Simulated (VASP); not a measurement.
**CsCaH3: single point with LDA**

CsCaH3:

```
Cs Ca H
1.0
     4.62119   -0.01540   -0.01540
    -0.01540    4.62119   -0.01540
    -0.01540   -0.01540    4.62119
Cs Ca H
1 1 3
Direct
  0.00000 0.00000 0.00000
  0.50000 0.50000 0.50000
  0.50000 0.00000 0.50000
  0.00000 0.50000 0.50000
  0.50000 0.50000 0.00000
```

```
Program             : VASP 6.6.1
Task                : single point
Functional          : LDA
Potentials or basis : VASP PAW LDA potentials, release 64 (Cs_sv, Ca_sv, H)
Cutoff              : 500 eV
k mesh              : 4 × 4 × 4
Occupations         : fermi-dirac, width 0.02 eV
Spin                : no spin polarisation
```

| Item | Value |
| --- | --- |
| Pressure | -2.3 GPa |
| Band gap on the k mesh | 2.78 eV |

Stress tensor (GPa, compression positive):
```
-2.34  0.12  0.12
 0.12 -2.34  0.12
 0.12  0.12 -2.34
```

Levels at points of the mesh, in eV from the valence-band top:
| k point | band 7 | band 8 | band 9 | band 10 | band 11 | band 12 | band 13 | band 14 | band 15 | band 16 |
| --- | --- | --- | --- | --- | --- | --- | --- | --- | --- | --- |
| (0.00, 0.00, 0.00) | -6.88 | -6.88 | -2.83 | -0.70 | -0.70 | 5.31 | 5.35 | 5.35 | 6.27 | 6.27 |
| (0.50, 0.00, 0.00) | -6.85 | -6.85 | -1.26 | -0.91 | -0.41 | 4.66 | 5.13 | 5.14 | 5.35 | 5.37 |
| (0.50, 0.50, 0.00) | -7.27 | -6.80 | -1.52 | -0.03 | 0.00 | 2.78 | 4.20 | 4.20 | 5.01 | 5.79 |
| (0.50, 0.50, 0.50) | -7.19 | -7.19 | -0.64 | -0.64 | -0.60 | 4.42 | 4.42 | 4.46 | 4.80 | 5.84 |

Run time: 22 s on 1 thread of Intel Xeon 8481C (shared host), peak memory 0.18 GiB.

Caveat: spin-orbit coupling is left out, which moves the levels of the heavy elements. A k mesh can miss the band edges.
